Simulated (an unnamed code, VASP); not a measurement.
Ti in VASP and in the unnamed code

```
Ti
1.0
     4.45106    0.00000    0.00000
    -2.22553    3.85473    0.00000
     0.00000    0.00000    2.77044
Ti
3
Cartesian
  -0.1970 0.0000 0.0000
  0.0985 2.5698 1.3852
  2.3240 1.2849 1.3852
```

Change from the starting cell: mode 4 frozen in at +0.000 Å and mode 5 at -0.197 Å (largest displacements).

Alike in both runs: task single point; functional LDA; k mesh 12 × 12 × 14; occupations gaussian, width 0.15 eV; no spin polarisation.

|  | VASP | unnamed code |
| --- | --- | --- |
| version | VASP 6.6.1 | unnamed code |
| potentials or method | VASP PAW LDA potentials, release 64 (Ti_sv) | scalar-relativistic, plane waves, PAW |
| plane-wave cutoff (eV) | 520 | 520 |
| valence electrons in the cell | 36 | 36 |

|  | VASP | unnamed code | unnamed code less VASP |
| --- | --- | --- | --- |
| gap on the k mesh at the Fermi level (eV) | none | none | - |
| pressure (GPa) | 1.4 | 2.6 | +1.18 |
| traceless stress, the component that is largest in VASP (GPa) | -1.94 | -1.96 | -0.027 |
| rms of the force components (eV/Å) | 0.653 | 0.656 | +0.0032 |

The unnamed code warns that its potentials were made for another functional, while VASP's fit it. LDA's correlation is that of Perdew and Zunger in VASP and of Perdew and Wang (1992) in the unnamed code. Atom by atom the forces differ by 0.003 eV/Å (rms over components). A gap of «none» marks a metal or a gap that the smearing closes.

Time and hardware:

- unnamed code: 45 s of wall time on 2 threads of an Arm Neoverse N1, started by `dft run input.yaml --threads 2 --pin off --max-ram 4096MiB --backend cpu --events-out ev --progress --plain --runs-dir out`.

Each run was timed once on a shared host, so it is rough. A run may also have computed things that aren't shown. The unnamed code was a development build. These times show the scale of the cost.
